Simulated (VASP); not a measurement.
# Na5Li3S4 (P1) in VASP: single point with PBEsol

Aim: the single point of Na5Li3S4 with PBEsol.

All numbers are computed with VASP 6.6.1; they aren't measurements. Logs are shortened: lines on timing, memory, paths and dates and some standing lists are left out, and cuts for length are marked.

## Step 1: The cell of the first run

The typed cell holds 96 atoms: a = 12.511 Å, b = 12.511 Å, c = 12.511 Å, α = 90.00°, β = 90.00°, γ = 90.00°.

## Step 2: Single point, PBEsol

INCAR reads:

```
SYSTEM = Na5Li3S4
PREC = Accurate
ENCUT = 880
EDIFF = 1E-6
ISMEAR = -1
SIGMA = 0.05
LREAL = Auto
LASPH = .True.
NELM = 120
ALGO = Normal
ISIF = 2
LWAVE = .False.
LCHARG = .True.
GGA = PS
LELF = .True.
LVHAR = .True.
ISYM = -1
NBANDS = 326
GGA_COMPAT = .False.
KPAR = 1
```

KPOINTS reads:

```
explicit points
1
Reciprocal
  0.25000000   0.25000000   0.25000000 1
```

POSCAR reads:

```
Na5Li3S4
1.0
   12.5110788530      0.0000000000      0.0000000000
    0.0000000000     12.5110788530      0.0000000000
    0.0000000000      0.0000000000     12.5110788530
Na Li S
40 24 32
Direct
    0.3614720000      0.1246090000      0.1283430000
    0.3729450000      0.6246610000      0.1210330000
    0.3724100000      0.6200660000      0.6195560000
    0.8713890000      0.1203330000      0.1284870000
    0.8820210000      0.1309240000      0.6289800000
    0.8831650000      0.6187200000      0.1038740000
    0.8796950000      0.6252150000      0.6027690000
    0.1427240000      0.3562270000      0.1387750000
    0.1175260000      0.8626370000      0.1268210000
    0.1251250000      0.8772560000      0.6274750000
    0.6323580000      0.3732830000      0.1212620000
    0.6199300000      0.8719800000      0.1160110000
    0.6276180000      0.8811800000      0.6124840000
    0.1310180000      0.1199120000      0.3821350000
    0.1328550000      0.1317190000      0.8917470000
    0.1128190000      0.6194320000      0.3732540000
    0.1074160000      0.6228960000      0.8805880000
    0.6269650000      0.1205220000      0.3741940000
    0.6271950000      0.1233130000      0.8764820000
    0.6162490000      0.6199830000      0.3687720000
    0.1282130000      0.1297250000      0.6343490000
    0.1275140000      0.6218500000      0.6289670000
    0.6197750000      0.1237290000      0.1241800000
    0.6235220000      0.1323900000      0.6269610000
    0.6263970000      0.6231560000      0.1180800000
    0.6267840000      0.6293750000      0.6193550000
    0.3742750000      0.3818830000      0.3734710000
    0.3755370000      0.8865650000      0.3727280000
    0.3729710000      0.8714220000      0.8770870000
    0.8849000000      0.3778770000      0.3753660000
    0.8833150000      0.3937620000      0.8827760000
    0.8812010000      0.8783560000      0.3744410000
    0.8795640000      0.8858640000      0.8794790000
    0.3735320000      0.3721230000      0.6286590000
    0.3740990000      0.8778510000      0.6256620000
    0.8769190000      0.3758050000      0.6337460000
    0.3666390000      0.6184030000      0.8734520000
    0.6289080000      0.3726290000      0.3714070000
    0.6260590000      0.3727930000      0.8685800000
    0.6245950000      0.8753490000      0.8675500000
    0.3746800000      0.1274510000      0.6318140000
    0.1243110000      0.3743590000      0.6420550000
    0.6245560000      0.3813160000      0.6167730000
    0.6169310000      0.6209380000      0.8684270000
    0.1038160000      0.0992710000      0.1477090000
    0.1297750000      0.6073870000      0.1278790000
    0.3750080000      0.3705050000      0.8728860000
    0.3860870000      0.3714670000      0.1112160000
    0.3632530000      0.8771360000      0.1236610000
    0.8937800000      0.3686880000      0.1274720000
    0.8723030000      0.8690280000      0.1301060000
    0.8799150000      0.8841330000      0.6290180000
    0.3829190000      0.1416350000      0.3908130000
    0.3776240000      0.1296960000      0.8768420000
    0.3584980000      0.6394000000      0.3625600000
    0.8830430000      0.1264300000      0.3819820000
    0.8846810000      0.1406120000      0.8794620000
    0.8528190000      0.6445130000      0.3427110000
    0.8435370000      0.6561260000      0.8405620000
    0.1327120000      0.3693800000      0.3976290000
    0.1373480000      0.3753810000      0.8871680000
    0.1275410000      0.8708660000      0.3725320000
    0.1303130000      0.8839660000      0.8846220000
    0.6358660000      0.8620680000      0.3554180000
    0.0030640000      0.0004980000      0.0070480000
    0.9975350000      0.9981870000      0.5011210000
    0.0202740000      0.4828770000      0.0178930000
    0.0190810000      0.4801040000      0.5087160000
    0.4882630000      0.9999970000      0.0002080000
    0.4878880000      0.0163980000      0.5020380000
    0.4974860000      0.4938980000      0.9934520000
    0.5052590000      0.4941670000      0.5037010000
    0.2705980000      0.2623160000      0.9915870000
    0.2540140000      0.2479080000      0.5020510000
    0.2414080000      0.7512950000      0.0005550000
    0.2468380000      0.7511510000      0.4891180000
    0.7633670000      0.2498930000      0.9980030000
    0.7531880000      0.2522950000      0.5008400000
    0.7510130000      0.7447260000      0.9866810000
    0.7494150000      0.7521480000      0.4817920000
    0.2384940000      0.9923250000      0.2468810000
    0.2534070000      0.0048050000      0.7594520000
    0.2516200000      0.5058250000      0.2529770000
    0.2416710000      0.4855420000      0.7578750000
    0.7492830000      0.9886200000      0.2490070000
    0.7596740000      0.0026520000      0.7468120000
    0.7618790000      0.5007920000      0.2447640000
    0.7466840000      0.5113920000      0.7510870000
    0.0013020000      0.2381420000      0.2553120000
    0.0074550000      0.2573960000      0.7645700000
    0.9902820000      0.7454260000      0.2467560000
    0.9886190000      0.7551370000      0.7472090000
    0.4914860000      0.2508460000      0.2487720000
    0.4901510000      0.2459930000      0.7540740000
    0.4935440000      0.7549840000      0.2499410000
    0.5015270000      0.7438010000      0.7505390000
```

Potentials or basis: VASP PAW PBE potentials, release 64 (Na_pv, Li_sv, S).

Started as:

```console
> cat potpaw_PBE.64/Na_pv/POTCAR potpaw_PBE.64/Li_sv/POTCAR potpaw_PBE.64/S/POTCAR > POTCAR
> mpirun -np 4 vasp_std > vasp.out
```

OUTCAR:

```text
SYSTEM = Na5Li3S4
   PREC = Accurate
   ENCUT = 880
   EDIFF = 1E-6
   ISMEAR = -1
   LREAL = Auto
   LASPH = .True.
   NELM = 120
   ISIF = 2
   GGA = PS
   ISYM = -1

 ion  position               nearest neighbor table
   1  0.361  0.125  0.128-  73 2.68  81 2.70  93 2.72  69 2.74
   2  0.373  0.625  0.121-  83 2.69  75 2.74  95 2.75  71 2.77
   3  0.372  0.620  0.620-  72 2.71  96 2.77
   4  0.871  0.120  0.128-  77 2.67  65 2.70  85 2.71  89 2.71
   5  0.882  0.131  0.629-  86 2.66  66 2.72  78 2.73
   6  0.883  0.619  0.104-  67 2.64  79 2.71  91 2.74  87 2.75
   7  0.880  0.625  0.603-  80 2.73  68 2.78  92 2.79
   8  0.143  0.356  0.139-  67 2.67  73 2.71  83 2.72  89 2.73
   9  0.118  0.863  0.127-  75 2.61  91 2.63  81 2.68  65 2.70
  10  0.125  0.877  0.627-  66 2.71  92 2.74
  11  0.632  0.373  0.121-  77 2.73  87 2.75  71 2.77
  12  0.620  0.872  0.116-  69 2.72  95 2.73  85 2.74
  13  0.628  0.881  0.612-  80 2.76
  14  0.131  0.120  0.382-  74 2.68  81 2.69  66 2.71  89 2.71
  15  0.133  0.132  0.892-  73 2.68  65 2.72  90 2.73  82 2.75
  16  0.113  0.619  0.373-  68 2.70  83 2.70  91 2.71  76 2.76
  17  0.107  0.623  0.881-  67 2.68  75 2.76  92 2.78
  18  0.627  0.121  0.374-  70 2.70  85 2.74  78 2.78
  19  0.627  0.123  0.876-  94 2.76  86 2.77  77 2.78  69 2.79
  20  0.616  0.620  0.369-  72 2.69  95 2.72  80 2.74
  21  0.128  0.130  0.634-  82 2.71  74 2.72  90 2.74
  22  0.128  0.622  0.629-  68 2.69  84 2.75
  23  0.620  0.124  0.124-  69 2.74  93 2.75
  24  0.624  0.132  0.627-  94 2.71  78 2.72  70 2.73  86 2.79
  25  0.626  0.623  0.118-  79 2.73  71 2.77  87 2.78
  26  0.627  0.629  0.619-  88 2.67  96 2.68  72 2.70  80 2.77
  27  0.374  0.382  0.373-  83 2.65  93 2.70  72 2.70  74 2.77
  28  0.376  0.887  0.373-  81 2.68  70 2.69  95 2.69  76 2.75
  29  0.373  0.871  0.877-  69 2.65  82 2.68  75 2.71  96 2.76
  30  0.885  0.378  0.375-  68 2.69  87 2.72  89 2.73  78 2.77
  31  0.883  0.394  0.883-  67 2.65  90 2.74  77 2.75  88 2.79
  32  0.881  0.878  0.374-  66 2.62  80 2.65  85 2.66  91 2.68
  33  0.880  0.886  0.879-  65 2.64  86 2.67  92 2.70  79 2.74
  34  0.374  0.372  0.629-  94 2.66  74 2.68  84 2.71  72 2.74
  35  0.374  0.878  0.626-  70 2.72  82 2.76  96 2.79
  36  0.877  0.376  0.634-  68 2.70  90 2.75  78 2.75  88 2.77
  37  0.367  0.618  0.873-  84 2.70  71 2.71  96 2.77  75 2.78
  38  0.629  0.373  0.371-  78 2.70  72 2.73  93 2.76
  39  0.626  0.373  0.869-  71 2.71  88 2.73  94 2.73
  40  0.625  0.875  0.868-  96 2.69  79 2.72  86 2.77
  41  0.375  0.127  0.632-  70 2.56  94 2.57  74 2.68  82 2.68
  42  0.124  0.374  0.642-  84 2.49  68 2.50  90 2.57
  43  0.625  0.381  0.617-  72 2.49
  44  0.617  0.621  0.868-  96 2.57  88 2.58  71 2.68
  45  0.104  0.099  0.148-  81 2.48  65 2.49  89 2.54
  46  0.130  0.607  0.128-  67 2.49  83 2.53
  47  0.375  0.371  0.873-  73 2.40  94 2.59  84 2.63  71 2.65
  48  0.386  0.371  0.111-  73 2.49  71 2.54  93 2.64
[... 304 lines left out ...]
   NELECT =     544.0000    total number of electrons
   NUPDOWN=      -1.0000    fix difference up-down
   EMIN   =  10.00;   EMAX   =-10.00  energy-range for DOS
   EFERMI =   0.00;   METHOD = LEGACY
   ISMEAR =    -1;   SIGMA  =   0.05  broadening in eV -4-tet -1-fermi 0-gaus
   EFERMI_NEDOS =   21; number of points for ismear=-14 and -15
   IALGO  =     38    algorithm
   IMIX   =      4    mixing-type and parameters
     AMIX     =   0.40;   BMIX     =  1.00
     AMIX_MAG =   1.60;   BMIX_MAG =  1.00
  volume/ion in A,a.u.               =      20.40       137.66
  Fermi-wavevector in a.u.,A,eV,Ry     =   1.068185  2.018576 15.524501  1.141019
  Thomas-Fermi vector in A             =   2.203825
   LORBIT       =      0    0 simple, 1 ext, 2 COOP (PROOUT), +10 PAW based schemes
   GGA     = PS    functional components
   LHFCALC =     F    Hartree Fock is set to
   AEXX    =    0.0000 exact exchange contribution
   IVDW    =     0    specifies the selected vdW correction
   LEPSILON=     F    determine dielectric tensor
   LRPA    =     F    only Hartree local field effects (RPA)
 non-spin polarized calculation
  energy-cutoff  :      880.00
  volume of cell :     1958.32
 maximum number of plane-waves:    116159
 NGX is ok and might be reduce to   126

 number of electron     543.9999992 magnetization

 Free energy of the ion-electron system (eV)
  ---------------------------------------------------
  ext. energy  EPLUGINS =         0.00000000
  ---------------------------------------------------
  free energy    TOTEN  =      -350.43186122 eV

  energy without entropy =     -350.43186122  energy(sigma->0) =     -350.43186122

 E-fermi :   1.7266     XC(G=0):  -8.1557

 val. band max:        0.4982551546   @ k =   0.2500   0.2500   0.2500
 cond. band min:       3.7145226591   @ k =   0.2500   0.2500   0.2500
 fundamental gap:      3.2162675045
 Fermi energy:         1.7266036348

 k-point     1 :       0.2500    0.2500    0.2500
  band No.  band energies     occupation
      1     -43.8277      2.00000
      2     -43.7440      2.00000
      3     -43.7303      2.00000
      4     -43.7089      2.00000
      5     -43.6259      2.00000
      6     -43.6041      2.00000
[... 276 lines left out ...]
    283       4.9880      0.00000
    284       5.0202      0.00000
 [bands above 284 left out]

------------------------ aborting loop because EDIFF is reached ----------------------------------------

  FORCE on cell =-STRESS in cart. coord.  units (eV):
  Direction    XX          YY          ZZ          XY          YZ          ZX
  --------------------------------------------------------------------------------------
  -------------------------------------------------------------------------------------
  Total        0.5568922      0.6748154      0.4374200     -0.7690143     -0.7114454      1.7758372
  in kB        0.4556144      0.5520918      0.3578697     -0.6291594     -0.5820601      1.4528790
  external PRESSURE =       0.4551920 kB  Pullay stress =       0.0000000 kB

 VOLUME and BASIS-vectors are now :
 -----------------------------------------------------------------------------
  energy-cutoff  :      880.00
  volume of cell :     1958.32
      direct lattice vectors                 reciprocal lattice vectors
    12.511078853  0.000000000  0.000000000     0.079929158  0.000000000  0.000000000
     0.000000000 12.511078853  0.000000000     0.000000000  0.079929158  0.000000000
     0.000000000  0.000000000 12.511078853     0.000000000  0.000000000  0.079929158

 POSITION                                       TOTAL-FORCE (eV/Angst)
 -----------------------------------------------------------------------------------
      4.52240      1.55899      1.60571         0.014343     -0.005914      0.003490
      4.66594      7.81518      1.51425         0.002872     -0.009250     -0.000367
      4.65925      7.75769      7.75131         0.003362     -0.005711      0.002406
     10.90202      1.50550      1.60751         0.003326     -0.005012      0.020385
     11.03503      1.63800      7.86922         0.003602      0.008132      0.015677
     11.04935      7.74085      1.29958         0.000310     -0.009586      0.001443
[... 88 lines left out ...]
      6.17477      9.44566      3.12703        -0.004930     -0.005219      0.003933
      6.27464      9.30575      9.39005        -0.006170     -0.005581     -0.005862
 -----------------------------------------------------------------------------------
    total drift:                               -0.061064      0.028800     -0.022118

  FREE ENERGIE OF THE ION-ELECTRON SYSTEM (eV)
  ---------------------------------------------------
  free  energy   TOTEN  =      -350.4318612246 eV

  energy  without entropy=     -350.4318612245  energy(sigma->0) =     -350.43186122
```

Wall time 19 min (4 MPI ranks of AMD EPYC 7R13 (Zen 3), shared host); peak memory 1.3 GiB.

What came out:

```yaml
Free_energy: -350.4319 eV
Pressure: 0.0 GPa
Largest_force: 0.039 eV/Å
Band_gap_on_the_k_mesh: 3.22 eV
```

Forces on the atoms (eV/Å):
```
Na   0.014 -0.006  0.003
Na   0.003 -0.009  0.000
Na   0.003 -0.006  0.002
Na   0.003 -0.005  0.020
Na   0.004  0.008  0.016
Na   0.000 -0.010  0.001
Na   0.009  0.000 -0.006
Na   0.001  0.007  0.013
Na  -0.004  0.018  0.004
Na   0.006 -0.005  0.006
Na  -0.008 -0.006  0.005
Na  -0.015  0.007 -0.003
Na   0.006  0.005 -0.002
Na   0.012  0.001  0.000
Na   0.005  0.004 -0.015
Na  -0.012 -0.015  0.004
Na   0.005  0.005 -0.008
Na   0.002 -0.001 -0.007
Na   0.003  0.001 -0.001
Na  -0.014 -0.003  0.008
Na   0.002 -0.002 -0.007
Na  -0.004 -0.001  0.007
Na  -0.001 -0.004 -0.003
Na   0.000  0.001  0.003
Na  -0.010 -0.010 -0.006
Na   0.004  0.003 -0.004
Na  -0.002 -0.004 -0.005
Na   0.006  0.007  0.008
Na  -0.001 -0.006  0.000
Na   0.007  0.014  0.000
Na  -0.003 -0.014 -0.004
Na   0.007  0.025  0.007
Na  -0.001 -0.007 -0.004
Na  -0.001 -0.001 -0.006
Na  -0.002  0.003 -0.001
Na   0.001 -0.006  0.001
Na   0.000  0.003  0.003
Na  -0.002 -0.002  0.002
Na   0.000 -0.008  0.000
Na   0.001  0.007 -0.002
Li  -0.004 -0.003  0.010
Li   0.015 -0.008  0.017
Li   0.015  0.006  0.010
Li  -0.004  0.017 -0.004
Li   0.011 -0.009  0.009
Li  -0.007 -0.014 -0.005
Li  -0.016  0.005  0.004
Li   0.020  0.000 -0.004
Li   0.005  0.002 -0.005
Li   0.003  0.004 -0.008
Li   0.004  0.002  0.018
Li  -0.003 -0.001  0.004
Li  -0.019  0.004 -0.010
Li  -0.012  0.030 -0.002
Li   0.001 -0.013 -0.019
Li   0.005  0.010 -0.005
Li   0.007 -0.018  0.008
Li  -0.002  0.005 -0.011
Li   0.002 -0.015 -0.009
Li  -0.002 -0.003 -0.011
Li   0.002 -0.016 -0.004
Li   0.002  0.012  0.007
Li   0.010  0.007  0.002
Li  -0.006  0.002  0.005
S    0.010  0.010 -0.011
S   -0.011 -0.009  0.003
S   -0.004  0.017  0.004
S   -0.010  0.006  0.009
S    0.008 -0.005  0.000
S   -0.006  0.003  0.008
S    0.011  0.013 -0.005
S    0.021 -0.025  0.021
S   -0.005  0.010 -0.003
S   -0.004  0.015 -0.014
S    0.001 -0.001  0.003
S    0.003  0.006 -0.020
S    0.001  0.003 -0.006
S    0.008 -0.003 -0.005
S    0.008 -0.001  0.018
S   -0.018  0.022 -0.003
S   -0.018 -0.006 -0.015
S    0.000 -0.005  0.004
S   -0.007  0.015  0.006
S   -0.009 -0.005 -0.009
S   -0.010 -0.003 -0.032
S   -0.010 -0.015 -0.012
S    0.009  0.018 -0.007
S    0.004  0.002  0.008
S   -0.016 -0.020  0.018
S    0.001  0.009  0.008
S   -0.014 -0.018  0.011
S    0.008 -0.010 -0.002
S    0.006 -0.003 -0.003
S    0.006  0.000 -0.003
S   -0.005 -0.005  0.004
S   -0.006 -0.006 -0.006
```

Levels at points of the mesh, in eV from the valence-band top:
```
           k point  band 268  band 269  band 270  band 271  band 272  band 273  band 274  band 275  band 276  band 277
(0.25, 0.25, 0.25)     -0.16     -0.13     -0.10     -0.05      0.00      3.22      3.72      3.84      3.86      3.96
```

Caveat: the PAW data sets were made with another functional, which shifts forces and pressure a little; a shifted mesh leaves out Γ, where band edges can lie.
